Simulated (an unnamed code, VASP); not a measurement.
**One calculation of Si3N4, two programs**

```
Si N
1.0
     7.62407    0.00000    0.00000
    -3.81204    6.60264    0.00000
     0.00000    0.00000    2.91059
Si N
6 8
Direct
  0.76757 0.17393 0.25000
  0.59364 0.76757 0.75000
  0.82607 0.59364 0.25000
  0.23243 0.82607 0.75000
  0.40636 0.23243 0.25000
  0.17393 0.40636 0.75000
  0.02963 0.33000 0.25000
  0.69963 0.02963 0.75000
  0.67000 0.69963 0.25000
  0.97037 0.67000 0.75000
  0.30037 0.97037 0.25000
  0.33000 0.30037 0.75000
  0.66667 0.33333 0.25000
  0.33333 0.66667 0.75000
```

Alike in both runs: functional PBEsol; k mesh 6 × 6 × 8; occupations gaussian, width 0.02 eV; no spin polarisation.

The unnamed code relaxed the structure, and its values are those at the end. VASP's run is a single point on that final structure, the one shown.

|  | VASP | unnamed code |
| --- | --- | --- |
| version | VASP 6.6.1 | unnamed code |
| potentials or method | VASP PAW PBE potentials, release 64 (Si, N) | scalar-relativistic, plane waves, PAW |
| plane-wave cutoff (eV) | 520 | 420 |
| valence electrons in the cell | 64 | 64 |

```tsv
	VASP	unnamed code	unnamed code less VASP
gap on the k mesh at the Fermi level (eV)	4.19	4.20	+0.011
least direct gap on the mesh (eV)	4.38	4.39	+0.010
pressure (GPa)	0.2	0.0	-0.21
rms of the force components (eV/Å)	0.003	0.002	-0.0011
```

VASP's potentials were made for PBE, not for PBEsol. The functional is the same, so the differences come from potentials, cutoffs and numerics.

Run times:

|  | unnamed code | VASP |
| --- | --- | --- |
| wall time | 59 s | not given |
| run on | 4 threads | 1 core |
| processor | AMD EPYC (Zen 3) | Intel Xeon 8259CL |
| launch command | `dft run input.yaml --threads 4 --pin off --max-ram 10240MiB --backend cpu --events-out ev --progress --plain --runs-dir out` | `mpirun -np 1 vasp_std > vasp.out` |

Each time is that of a single run on a host shared with other jobs, which can slow it. The unnamed code's time covers its whole relaxation, of 5 steps. The unnamed code was a development build. These times show the scale of the cost.
